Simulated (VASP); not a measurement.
# CeO2 (Fm-3m) in VASP: vibrations by perturbation theory with PBE

Aim: the vibrations by perturbation theory of CeO2 with PBE.

Everything below comes from runs of VASP 6.6.1. Logs are shortened: lines on timing, memory, paths and dates and some standing lists are left out, and cuts for length are marked.

**1. The cell of the first run**

The structure is cubic, space group Fm-3m (No. 225). Conventional cell: a = 5.407 Å, b = 5.407 Å, c = 5.407 Å, α = 90.00°, β = 90.00°, γ = 90.00°. Within 3.1 Å of Ce (site symmetry m-3m) lie 8 O at 2.34 Å. O (site symmetry -43m) has 4 Ce at 2.34 Å and 6 O at 2.70 Å within 3.1 Å.

**2. Vibrations by perturbation theory, PBE**

The input, INCAR:

```
SYSTEM = CeO2
PREC     = Accurate       ! precision mode
ENCUT    = 600            ! plane-wave cutoff, eV
EDIFF    = 1E-8           ! SCF threshold, eV
ISMEAR   = 0              ! smearing method
SIGMA    = 0.01           ! smearing width, eV
LREAL    = .FALSE.        ! projectors in reciprocal space
LASPH    = .TRUE.         ! aspherical terms in the spheres
NELM     = 200            ! most SCF steps
ALGO     = Normal         ! electronic algorithm
ISIF     = 2              ! what is computed and relaxed
LWAVE    = .FALSE.        ! write WAVECAR
LCHARG   = .FALSE.        ! write CHGCAR
GGA      = PE             ! functional
NBANDS   = 19             ! bands
IBRION   = 8              ! ionic algorithm
NSW      = 1              ! ionic steps
LEPSILON = .TRUE.         ! dielectric tensor by DFPT
GGA_COMPAT= .FALSE.      
LMAXMIX  = 6              ! l up to which the mixer works
```

The input, KPOINTS:

```
Automatic mesh
0
G
  10 10 10
  0 0 0
```

The input, POSCAR:

```
CeO2
1.0
    0.0000000000      2.7036500000      2.7036500000
    2.7036500000      0.0000000000      2.7036500000
    2.7036500000      2.7036500000      0.0000000000
Ce O
1 2
Direct
    0.0000000000      0.0000000000      0.0000000000
    0.2500000000      0.2500000000      0.2500000000
    0.7500000000      0.7500000000      0.7500000000
```

Potentials or basis: VASP PAW PBE potentials, release 64 (Ce, O).

The run is started by

```sh
cat potpaw_PBE.64/Ce/POTCAR potpaw_PBE.64/O/POTCAR > POTCAR
mpirun -np 1 vasp_std > vasp.out
```

OUTCAR:

```text
SYSTEM = CeO2
   PREC = Accurate
   ENCUT = 600
   EDIFF = 1E-8
   ISMEAR = 0
   LREAL = .FALSE.
   LASPH = .TRUE.
   NELM = 200
   ISIF = 2
   GGA = PE
   IBRION = 8
   NSW = 1
   LEPSILON = .TRUE.

 ion  position               nearest neighbor table
   1  0.000  0.000  0.000-   3 2.34   3 2.34   3 2.34   2 2.34   3 2.34   2 2.34   2 2.34   2 2.34

   2  0.250  0.250  0.250-   1 2.34   1 2.34   1 2.34   1 2.34
   3  0.750  0.750  0.750-   1 2.34   1 2.34   1 2.34   1 2.34

  LATTYP: Found a face centered cubic cell.
 ALAT       =     5.4073000000

  Lattice vectors:

 A1 = (   0.0000000000,   2.7036500000,   2.7036500000)
 A2 = (   2.7036500000,   0.0000000000,   2.7036500000)
 A3 = (   2.7036500000,   2.7036500000,   0.0000000000)

Analysis of symmetry for initial positions (statically):
=====================================================================
 Subroutine PRICEL returns:
 Original cell was already a primitive cell.

 Routine SETGRP: Setting up the symmetry group for a
 face centered cubic supercell.

 Subroutine GETGRP returns: Found 48 space group operations
 (whereof 48 operations were pure point group operations)
 out of a pool of 48 trial point group operations.

The static configuration has the point symmetry O_h .

Analysis of symmetry for dynamics (positions and initial velocities):
=====================================================================
 Subroutine PRICEL returns:
 Original cell was already a primitive cell.

 Routine SETGRP: Setting up the symmetry group for a
 face centered cubic supercell.

 Subroutine GETGRP returns: Found 48 space group operations
 (whereof 48 operations were pure point group operations)
 out of a pool of 48 trial point group operations.

The dynamic configuration has the point symmetry O_h .

 Subroutine INISYM returns: Found 48 space group operations
 (whereof 48 operations are pure point group operations),
 and found     1 'primitive' translations

----------------------------------------------------------------------------------------

                                     Primitive cell

  volume of cell :      39.5259

  direct lattice vectors                    reciprocal lattice vectors
     0.000000000  2.703650000  2.703650000    -0.184935180  0.184935180  0.184935180
     2.703650000  0.000000000  2.703650000     0.184935180 -0.184935180  0.184935180
     2.703650000  2.703650000  0.000000000     0.184935180  0.184935180 -0.184935180

  length of vectors
     3.823538498  3.823538498  3.823538498     0.320317128  0.320317128  0.320317128

  position of ions in fractional coordinates (direct lattice)
     0.000000000  0.000000000  0.000000000
     0.250000000  0.250000000  0.250000000
     0.750000000  0.750000000  0.750000000

  ion indices of the primitive-cell ions
   primitive index   ion index
                 1           1
                 2           2
                 3           3

----------------------------------------------------------------------------------------

 KPOINTS: Automatic mesh

Automatic generation of k-mesh.
 Grid dimensions read from file:
 generate k-points for:   10   10   10

[... 692 lines left out ...]

--------------------------------------- Ionic step        3  -------------------------------------------

------------------------ aborting loop because EDIFF is reached ----------------------------------------

 PIEZOELECTRIC TENSOR FIELD DIRECTION 3  (e Angst)
 -----------------------------------------------------------------------------
    -0.00101  0.00000  0.00000           ( -0.00015  0.00000  0.00000)
     0.00000 -0.00101  0.00000           (  0.00000 -0.00015  0.00000)
     0.00000 -0.00000 -0.00070           (  0.00000  0.00000 -0.00004)

 PIEZOELECTRIC TENSOR FIELD DIRECTION 3  (C/m^2)
 -----------------------------------------------------------------------------
    -0.00041  0.00000  0.00000
     0.00000 -0.00041  0.00000
     0.00000 -0.00000 -0.00029

--------------------------------------- Ionic step        4  -------------------------------------------

------------------------ aborting loop because EDIFF is reached ----------------------------------------

[... ionic steps 5 to 6 ...]

--------------------------------------- Ionic step        7  -------------------------------------------

 Free energy of the ion-electron system (eV)
  ---------------------------------------------------
  ---------------------------------------------------
  free energy    TOTEN  =        -0.37002032 eV

  energy without entropy =       -0.37002032

------------------------ aborting loop because EDIFF is reached ----------------------------------------

 INTERNAL STRAIN TENSOR  FOR ION    2  DIRECTION 1   (eV/Angst):
 -----------------------------------------------------------------------------
    -0.00401  0.00000  0.00000
     0.00000 -0.00399 -2.04347
     0.00000 -2.04347 -0.00399

 MACROSCOPIC STATIC DIELECTRIC TENSOR (including local field effects in DFT)
 ------------------------------------------------------
           7.808447     0.000000    -0.000000
           0.000000     7.808447     0.000000
           0.000000     0.000000     7.808447
 ------------------------------------------------------

 PIEZOELECTRIC TENSOR (including local field effects)  for field in x, y, z        (e  Angst)
          XX          YY          ZZ          XY          YZ          ZX
  --------------------------------------------------------------------------------
  x     0.00000     0.00000     0.00000     0.00000     0.00000     0.00000
  y     0.00000     0.00000     0.00000     0.00000     0.00000     0.00000
  z     0.00000     0.00000     0.00000     0.00000     0.00000     0.00000

 PIEZOELECTRIC TENSOR (including local field effects)  for field in x, y, z        (C/m^2)
          XX          YY          ZZ          XY          YZ          ZX
  --------------------------------------------------------------------------------
  x     0.00000     0.00000     0.00000     0.00000     0.00000     0.00000
  y     0.00000     0.00000     0.00000     0.00000     0.00000     0.00000
  z     0.00000     0.00000     0.00000     0.00000     0.00000     0.00000

 BORN EFFECTIVE CHARGES (including local field effects) (in |e|, cummulative output)
 ---------------------------------------------------------------------------------
 ion    1
    1     5.75338     0.00000     0.00000
    2     0.00000     5.75338     0.00000
    3     0.00000     0.00000     5.75338
 ion    2
    1    -2.87669     0.00000     0.00000
    2     0.00000    -2.87669     0.00000
    3     0.00000     0.00000    -2.87669
 ion    3
    1    -2.87669     0.00000     0.00000
    2     0.00000    -2.87669     0.00000
    3     0.00000     0.00000    -2.87669

 INTERNAL STRAIN TENSOR FOR ION    3 for displacements in x,y,z  (eV/Angst):
          X           Y           Z          XY          YZ          ZX
  --------------------------------------------------------------------------------
  x     0.00000     0.00000     0.00000     0.00000     2.04347     0.00000
  y     0.00000     0.00000     0.00000     0.00000     0.00000     2.04347
  z     0.00000     0.00000     0.00000     2.04347     0.00000     0.00000

 SECOND DERIVATIVES (NOT SYMMETRIZED)
 ------------------------------------
               1X          1Y          1Z          2X          2Y          2Z          3X          3Y          3Z
  1X    -8.957556    0.000000    0.000000    4.478778    0.000000    0.000000    4.478778    0.000000    0.000000
  1Y     0.000000   -8.957556    0.000000    0.000000    4.478778    0.000000    0.000000    4.478778    0.000000
  1Z     0.000000    0.000000   -8.957556    0.000000    0.000000    4.478778    0.000000    0.000000    4.478778
  2X     3.808908    0.000000    0.000000   -7.528866    0.000000    0.000000    3.719958    0.000000    0.000000
  2Y     0.000000    3.808908    0.000000    0.000000   -7.528866    0.000000    0.000000    3.719958    0.000000
  2Z     0.000000    0.000000    3.808908    0.000000    0.000000   -7.528866    0.000000    0.000000    3.719958
  3X     3.808908    0.000000    0.000000    3.719958    0.000000    0.000000   -7.528866    0.000000    0.000000
  3Y     0.000000    3.808908    0.000000    0.000000    3.719958    0.000000    0.000000   -7.528866    0.000000
  3Z     0.000000    0.000000    3.808908    0.000000    0.000000    3.719958    0.000000    0.000000   -7.528866

 Eigenvectors and eigenvalues of the dynamical matrix
 ----------------------------------------------------

   1 f  =   13.108237 THz    82.361484 2PiTHz  437.243729 cm-1    54.211289 meV
             X         Y         Z           dx          dy          dz
      0.000000  0.000000  0.000000    -0.000000   -0.000000   -0.000000
      1.351825  1.351825  1.351825    -0.000000   -0.000000    0.707107
      4.055475  4.055475  4.055475     0.000000    0.000000   -0.707107
[... 43 lines left out ...]
   9 f/i=    0.284441 THz     1.787197 2PiTHz    9.487937 cm-1     1.176354 meV
             X         Y         Z           dx          dy          dz
      0.000000  0.000000  0.000000    -0.003498   -0.868224   -0.183974
      1.351825  1.351825  1.351825    -0.001284   -0.318749   -0.067542
      4.055475  4.055475  4.055475    -0.001284   -0.318749   -0.067542

--------------------------------------------------------------------------------------------------------

 MACROSCOPIC STATIC DIELECTRIC TENSOR IONIC CONTRIBUTION
 ------------------------------------------------------
          17.756536    -0.000000    -0.000000
          -0.000000    17.756536     0.000000
          -0.000000     0.000000    17.756536
 ------------------------------------------------------

 ELASTIC MODULI CONTR FROM IONIC RELAXATION (kBar)
 Direction    XX          YY          ZZ          XY          YZ          ZX
 --------------------------------------------------------------------------------
 XX          -0.0000     -0.0000     -0.0000     -0.0000     -0.0000     -0.0000
 YY          -0.0000     -0.0000     -0.0000     -0.0000     -0.0000     -0.0000
 ZZ          -0.0000     -0.0000     -0.0000     -0.0000     -0.0000     -0.0000
 XY          -0.0000     -0.0000     -0.0000    -30.0946     -0.0000     -0.0000
 YZ          -0.0000     -0.0000     -0.0000     -0.0000    -30.0946     -0.0000
 ZX          -0.0000     -0.0000     -0.0000     -0.0000     -0.0000    -30.0946
 --------------------------------------------------------------------------------

 PIEZOELECTRIC TENSOR IONIC CONTR  for field in x, y, z        (C/m^2)
          XX          YY          ZZ          XY          YZ          ZX
  --------------------------------------------------------------------------------
  x     0.00000    -0.00000     0.00000    -0.00000    -0.00000     0.00000
  y    -0.00000     0.00000    -0.00000    -0.00000     0.00000    -0.00000
  z    -0.00000     0.00000    -0.00000     0.00000     0.00000    -0.00000
```

It took 18 min on 1 thread of Intel Xeon 6975P-C (Granite Rapids), shared host; peak memory 0.57 GiB.

What came out:

```yaml
Electronic_dielectric_tensor_diagonal: 7.81
Born_charges_mean_of_the_diagonal: Ce +5.75; O -2.88 e
Highest_phonon_frequency_at_Γ_LO-TO_splitting_left_out: 437 cm⁻¹
```

Phonon frequencies in cm⁻¹ (negative: imaginary):
| q point | frequencies |
| --- | --- |
| (0.000, 0.000, 0.000) | -9 -9 -9 287 287 287 437 437 437 |

Electronic dielectric tensor:
```
7.81 0.00 0.00
0.00 7.81 0.00
0.00 0.00 7.81
```

Born effective charge tensors (e):
atom 1, Ce
```
5.75 0.00 0.00
0.00 5.75 0.00
0.00 0.00 5.75
```
atom 2, O
```
-2.88  0.00  0.00
 0.00 -2.88  0.00
 0.00  0.00 -2.88
```
atom 3, O
```
-2.88  0.00  0.00
 0.00 -2.88  0.00
 0.00  0.00 -2.88
```

Caveat: the cell stands under pressure or tension, which shifts response properties; spin-orbit coupling is left out, which moves the levels of the heavy elements; the run has no spin polarisation; semilocal functionals describe open f shells poorly, which spoils levels, moments and volumes.
